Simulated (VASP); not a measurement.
# B2RuN3 (P3m1) in VASP: single point with PBE

Aim: the single point of B2RuN3 with PBE.

Everything below comes from runs of VASP 6.6.1. Logs are shortened: lines on timing, memory, paths and dates and some standing lists are left out, and cuts for length are marked.

## Step 1: The cell of the first run

The structure is trigonal, space group P3m1 (No. 156). The conventional cell has a = 2.592 Å, b = 2.592 Å, c = 7.322 Å, α = 90.00°, β = 90.00°, γ = 120.00°. Within 2.0 Å of B (site symmetry 3m) lie 4 N at 1.51 to 1.57 Å. Within 2.1 Å of B (site symmetry 3m) lie 4 N at 1.56 to 1.58 Å. Ru (site symmetry 3m) has 4 N at 1.94 to 2.07 Å and 6 Ru at 2.59 Å within 2.6 Å. N (site symmetry 3m) has 1 B at 1.51 Å and 3 Ru at 1.94 Å within 2.0 Å. Within 2.1 Å of N (site symmetry 3m) lie 4 B at 1.57 to 1.58 Å. Within 2.1 Å of N (site symmetry 3m) lie 3 B at 1.56 Å and 1 Ru at 2.07 Å.

## Step 2: Single point, PBE (7.10 Å³/atom)

Contents of INCAR:

```
SYSTEM = B2RuN3
  PREC = Accurate
  ENCUT = 600
  EDIFF = 1E-6
  ISMEAR = 0
  SIGMA = 0.1
  LREAL = .False.
  LASPH = .True.
  NELM = 120
  ALGO = Normal
  ISIF = 2
  LWAVE = .False.
  LCHARG = .True.
  GGA = PE
  LELF = .True.
  LVHAR = .True.
  NBANDS = 26
  GGA_COMPAT = .False.
```

Contents of KPOINTS:

```
Automatic mesh
0
Gamma
  12 12 4
  0 0 0
```

Contents of POSCAR:

```
B2RuN3
1.0
    2.5919839871      0.0000000000      0.0000000000
   -1.2959919936      2.2447239791      0.0000000000
    0.0000000000      0.0000000000      7.3216593901
B Ru N
2 1 3
Direct
    0.6666666667      0.3333333333      0.6111901547
    0.3333333333      0.6666666667      0.3297095150
    0.0000000000      0.0000000000      0.9860690243
    0.6666666667      0.3333333333      0.8179214506
    0.3333333333      0.6666666667      0.5461821752
    0.0000000000      0.0000000000      0.2689276801
```

Potentials or basis: VASP PAW PBE potentials, release 64 (B, Ru_pv, N).

The run is started by

```bash
cat potpaw_PBE.64/B/POTCAR potpaw_PBE.64/Ru_pv/POTCAR potpaw_PBE.64/N/POTCAR > POTCAR
mpirun -np 1 vasp_std > vasp.out
```

OUTCAR:

```text
SYSTEM = B2RuN3
   PREC = Accurate
   ENCUT = 600
   EDIFF = 1E-6
   ISMEAR = 0
   LREAL = .False.
   LASPH = .True.
   NELM = 120
   ISIF = 2
   GGA = PE

 ion  position               nearest neighbor table
   1  0.667  0.333  0.611-   4 1.51   5 1.57   5 1.57   5 1.57
   2  0.333  0.667  0.330-   6 1.56   6 1.56   6 1.56   5 1.58
   3  0.000  0.000  0.986-   4 1.94   4 1.94   4 1.94   6 2.07
   4  0.667  0.333  0.818-   1 1.51   3 1.94   3 1.94   3 1.94
   5  0.333  0.667  0.546-   1 1.57   1 1.57   1 1.57   2 1.58
   6  0.000  0.000  0.269-   2 1.56   2 1.56   2 1.56   3 2.07

  LATTYP: Found a hexagonal cell.
 ALAT       =     2.5919839871
 C/A-ratio  =     2.8247317215

  Lattice vectors:

 A1 = (   2.5919839871,   0.0000000000,   0.0000000000)
 A2 = (  -1.2959919936,   2.2447239791,   0.0000000000)
 A3 = (   0.0000000000,   0.0000000000,   7.3216593901)

Analysis of symmetry for initial positions (statically):
=====================================================================
 Subroutine PRICEL returns:
 Original cell was already a primitive cell.

 Routine SETGRP: Setting up the symmetry group for a
 hexagonal supercell.

 Subroutine GETGRP returns: Found  6 space group operations
 (whereof  6 operations were pure point group operations)
 out of a pool of 24 trial point group operations.

The static configuration has the point symmetry C_3v.

Analysis of symmetry for dynamics (positions and initial velocities):
=====================================================================
 Subroutine PRICEL returns:
 Original cell was already a primitive cell.

 Routine SETGRP: Setting up the symmetry group for a
 hexagonal supercell.

 Subroutine GETGRP returns: Found  6 space group operations
 (whereof  6 operations were pure point group operations)
 out of a pool of 24 trial point group operations.

The dynamic configuration has the point symmetry C_3v.

 Subroutine INISYM returns: Found  6 space group operations
 (whereof  6 operations are pure point group operations),
 and found     1 'primitive' translations

----------------------------------------------------------------------------------------

                                     Primitive cell

  volume of cell :      42.5995

  direct lattice vectors                    reciprocal lattice vectors
     2.591983987  0.000000000  0.000000000     0.385804853  0.222744535  0.000000000
    -1.295991994  2.244723979  0.000000000     0.000000000  0.445489071  0.000000000
     0.000000000  0.000000000  7.321659390     0.000000000  0.000000000  0.136581060

  length of vectors
     2.591983987  2.591983987  7.321659390     0.445489071  0.445489071  0.136581060

  position of ions in fractional coordinates (direct lattice)
     0.666666667  0.333333333  0.611190155
     0.333333333  0.666666667  0.329709515
     0.000000000  0.000000000  0.986069024
     0.666666667  0.333333333  0.817921451
     0.333333333  0.666666667  0.546182175
     0.000000000  0.000000000  0.268927680

  ion indices of the primitive-cell ions
   primitive index   ion index
                 1           1
                 2           2
                 3           3
                 4           4
                 5           5
                 6           6

----------------------------------------------------------------------------------------

 KPOINTS: Automatic mesh

Automatic generation of k-mesh.
 Grid dimensions read from file:
 generate k-points for:   12   12    4

 Generating k-lattice:

  Cartesian coordinates                     Fractional coordinates (reciprocal lattice)
     0.032150404  0.018562045  0.000000000     0.083333333  0.000000000  0.000000000
     0.000000000  0.037124089  0.000000000     0.000000000  0.083333333  0.000000000
     0.000000000  0.000000000  0.034145265     0.000000000  0.000000000  0.250000000

  Length of vectors
     0.037124089  0.037124089  0.034145265

  Shift w.r.t. Gamma in fractional coordinates (k-lattice)
     0.000000000  0.000000000  0.000000000

 Subroutine IBZKPT returns following result:
 ===========================================

 Found     69 irreducible k-points:

 Following reciprocal coordinates:
            Coordinates               Weight
  0.000000  0.000000  0.000000      1.000000
  0.083333  0.000000  0.000000      6.000000
  0.166667  0.000000  0.000000      6.000000
  0.250000  0.000000  0.000000      6.000000
  0.333333 -0.000000  0.000000      6.000000
  0.416667  0.000000  0.000000      6.000000
[... 16 lines left out ...]
  0.166667  0.000000  0.250000      6.000000
  0.000000  0.166667  0.250000      6.000000
 [... further k-points ...]
   k-points           NKPTS =     69   k-points in BZ     NKDIM =     69   number of bands    NBANDS=     26
   number of dos      NEDOS =    301   number of ions     NIONS =      6
   total plane-waves  NPLWV =  34560
   dimension x,y,z NGX =    24 NGY =   24 NGZ =   60
   dimension x,y,z NGXF=    48 NGYF=   48 NGZF=  120
   ions per type =               2   1   3
   NGX,Y,Z   is equivalent  to a cutoff of  15.39, 15.39, 13.62 a.u.
   NGXF,Y,Z  is equivalent  to a cutoff of  30.79, 30.79, 27.25 a.u.
 SYSTEM =  B2RuN3
   PREC   = accura    normal or accurate (medium, high low for compatibility)
   ISTART =      0    job   : 0-new  1-cont  2-samecut
   ICHARG =      2    charge: 1-file 2-atom 10-const
   ISPIN  =      1    spin polarized calculation?
   LNONCOLLINEAR =      F non collinear calculations
   LSORBIT =      F    spin-orbit coupling
   LASPH  =      T    aspherical Exc in radial PAW
   ENCUT  =  600.0 eV  44.10 Ry    6.64 a.u.   5.18  5.18 14.62*2*pi/ulx,y,z
   NELM   =    120;   NELMIN=  2; NELMDL= -5     # of ELM steps
   EDIFF  = 0.1E-05   stopping-criterion for ELM
   LREAL  =      F    real-space projection
   EDIFFG = 0.1E-04   stopping-criterion for IOM
   NSW    =      0    number of steps for IOM
   IBRION =     -1    ionic relax: 0-MD 1-quasi-New 2-CG
   NFREE  =      0    steps in history (QN), initial steepest desc. (CG)
   ISIF   =      2    stress and relaxation
   ISYM   =      2    0-nonsym 1-usesym 2-fastsym
   POTIM  = 0.5000    time-step for ionic-motion
   TEBEG  =    0.0;   TEEND  =   0.0 temperature during run
   PSTRESS=    0.0 pullay stress
   NELECT =      35.0000    total number of electrons
   NUPDOWN=      -1.0000    fix difference up-down
   EMIN   =  10.00;   EMAX   =-10.00  energy-range for DOS
   EFERMI =   0.00;   METHOD = LEGACY
   ISMEAR =     0;   SIGMA  =   0.10  broadening in eV -4-tet -1-fermi 0-gaus
   EFERMI_NEDOS =   21; number of points for ismear=-14 and -15
   IALGO  =     38    algorithm
   IMIX   =      4    mixing-type and parameters
     AMIX     =   0.40;   BMIX     =  1.00
     AMIX_MAG =   1.60;   BMIX_MAG =  1.00
  volume/ion in A,a.u.               =       7.10        47.91
  Fermi-wavevector in a.u.,A,eV,Ry     =   1.533307  2.897531 31.987730  2.351032
  Thomas-Fermi vector in A             =   2.640393
   LORBIT       =      0    0 simple, 1 ext, 2 COOP (PROOUT), +10 PAW based schemes
   GGA     = PE    functional components
   LHFCALC =     F    Hartree Fock is set to
   AEXX    =    0.0000 exact exchange contribution
   IVDW    =     0    specifies the selected vdW correction
   LEPSILON=     F    determine dielectric tensor
   LRPA    =     F    only Hartree local field effects (RPA)
 non-spin polarized calculation
 Gauss-broadening in eV      SIGMA  =   0.10
  energy-cutoff  :      600.00
  volume of cell :       42.60
 maximum number of plane-waves:      1435
 NGX is ok and might be reduce to    24

 number of electron      35.0000002 magnetization

 Free energy of the ion-electron system (eV)
  ---------------------------------------------------
  ext. energy  EPLUGINS =         0.00000000
  ---------------------------------------------------
  free energy    TOTEN  =       -51.27489138 eV

  energy without entropy =      -51.26575043  energy(sigma->0) =      -51.27032091

 E-fermi :  10.6185     XC(G=0): -13.3185

 val. band max:       10.6138935682   @ k =   0.2500   0.1667   0.2500
 cond. band min:      10.6208926202   @ k =   0.3333   0.0833   0.0000
 fundamental gap:      0.0069990520
 Fermi energy:        10.6185034793

 k-point     1 :       0.0000    0.0000    0.0000
  band No.  band energies     occupation
      1     -34.0237      2.00000
      2     -33.1904      2.00000
      3     -33.1904      2.00000
      4     -10.4295      2.00000
      5      -8.2364      2.00000
      6      -6.9761      2.00000
[... 18 lines left out ...]
     25      19.3142      0.00000
     26      19.4380      0.00000

 k-point     2 :       0.0833    0.0000    0.0000
  band No.  band energies     occupation
      1     -34.0101      2.00000
      2     -33.2739      2.00000
      3     -33.2092      2.00000
      4     -10.2870      2.00000
      5      -8.1216      2.00000
      6      -6.8638      2.00000
[... 18 lines left out ...]
     25      19.1738      0.00000
     26      19.9258      0.00000

 k-point     3 :       0.1667    0.0000    0.0000
  band No.  band energies     occupation
      1     -33.9729      2.00000
      2     -33.4978      2.00000
      3     -33.2601      2.00000
      4      -9.8664      2.00000
      5      -7.7894      2.00000
      6      -6.5537      2.00000
[... 18 lines left out ...]
     25      19.9383      0.00000
     26      20.2533      0.00000

 k-point     4 :       0.2500    0.0000    0.0000
  band No.  band energies     occupation
      1     -33.9277      2.00000
      2     -33.7898      2.00000
      3     -33.3289      2.00000
      4      -9.1908      2.00000
      5      -7.2818      2.00000
      6      -6.1213      2.00000
[... 18 lines left out ...]
     25      21.0108      0.00000
     26      21.7130      0.00000

 k-point     5 :       0.3333   -0.0000    0.0000
  band No.  band energies     occupation
      1     -34.0960      2.00000
      2     -33.8593      2.00000
      3     -33.3971      2.00000
      4      -8.3129      2.00000
      5      -6.6996      2.00000
      6      -5.6879      2.00000
[... 18 lines left out ...]
     25      21.0525      0.00000
     26      21.8319      0.00000

 k-point     6 :       0.4167    0.0000    0.0000
  band No.  band energies     occupation
      1     -34.3010      2.00000
      2     -33.8232      2.00000
      3     -33.4465      2.00000
      4      -7.3636      2.00000
      5      -6.2645      2.00000
      6      -5.4086      2.00000
[... 427 lines left out ...]
 k-point    21 :       0.0833    0.0000    0.2500
  band No.  band energies     occupation
      1     -34.0100      2.00000
      2     -33.2738      2.00000
      3     -33.2092      2.00000
      4     -10.2364      2.00000
      5      -8.3700      2.00000
      6      -6.5981      2.00000
[... 18 lines left out ...]
     25      19.2355      0.00000
     26      19.9193      0.00000

 k-point    22 :       0.0000    0.0833    0.2500
  band No.  band energies     occupation
      1     -34.0100      2.00000
      2     -33.2738      2.00000
      3     -33.2092      2.00000
      4     -10.2367      2.00000
      5      -8.3686      2.00000
      6      -6.6000      2.00000
[... 18 lines left out ...]
     25      19.2438      0.00000
     26      19.9331      0.00000

 k-point    23 :       0.1667    0.0000    0.2500
  band No.  band energies     occupation
      1     -33.9729      2.00000
      2     -33.4978      2.00000
      3     -33.2600      2.00000
      4      -9.8197      2.00000
      5      -8.0099      2.00000
      6      -6.3259      2.00000
[... 18 lines left out ...]
     25      19.9490      0.00000
     26      20.3161      0.00000

 k-point    24 :       0.0000    0.1667    0.2500
  band No.  band energies     occupation
      1     -33.9729      2.00000
      2     -33.4978      2.00000
      3     -33.2600      2.00000
      4      -9.8216      2.00000
      5      -7.9989      2.00000
      6      -6.3412      2.00000
[... 18 lines left out ...]
     25      19.8648      0.00000
     26      20.1574      0.00000

 [... further k-points ...]
[... 5 lines left out ...]
  --------------------------------------------------------------------------------------
  -------------------------------------------------------------------------------------
  Total        6.3447935      6.3447935      6.3504617     -0.0000000      0.0000000      0.0000000
  in kB      238.6290383    238.6290383    238.8422211     -0.0000000      0.0000000      0.0000000
  external PRESSURE =     238.7000992 kB  Pullay stress =       0.0000000 kB

 VOLUME and BASIS-vectors are now :
 -----------------------------------------------------------------------------
  energy-cutoff  :      600.00
  volume of cell :       42.60
      direct lattice vectors                 reciprocal lattice vectors
     2.591983987  0.000000000  0.000000000     0.385804853  0.222744535  0.000000000
    -1.295991994  2.244723979  0.000000000     0.000000000  0.445489071  0.000000000
     0.000000000  0.000000000  7.321659390     0.000000000  0.000000000  0.136581060

 POSITION                                       TOTAL-FORCE (eV/Angst)
 -----------------------------------------------------------------------------------
      1.29599      0.74824      4.47493         0.000000      0.000000      0.006544
     -0.00000      1.49648      2.41402        -0.000000      0.000000     -0.006387
      0.00000      0.00000      7.21966         0.000000     -0.000000      0.061788
      1.29599      0.74824      5.98854        -0.000000     -0.000000     -0.051313
     -0.00000      1.49648      3.99896        -0.000000     -0.000000     -0.005181
      0.00000      0.00000      1.96900         0.000000     -0.000000     -0.005451
 -----------------------------------------------------------------------------------
    total drift:                                0.000000      0.000000     -0.000014

  FREE ENERGIE OF THE ION-ELECTRON SYSTEM (eV)
  ---------------------------------------------------
  free  energy   TOTEN  =       -51.2748913815 eV

  energy  without entropy=      -51.2657504285  energy(sigma->0) =      -51.27032091
```

Wall time 2.3 min (1 thread of Intel Xeon 8481C, shared host); peak memory 0.24 GiB.

Results:

```
Free energy            : -51.2749 eV
Pressure               : 23.9 GPa
Largest force          : 0.062 eV/Å
Band gap on the k mesh : zero (an odd number of electrons rules out a gap without spin polarisation)
```

Forces in eV/Å, atoms in the order of the input:
```
B    0.000  0.000  0.007
B    0.000  0.000 -0.006
Ru   0.000  0.000  0.062
N    0.000  0.000 -0.051
N    0.000  0.000 -0.005
N    0.000  0.000 -0.005
```

Caveat: the cell stands under pressure; an odd number of electrons without spin polarisation forces a metal; a magnetic or distorted state may lie lower.
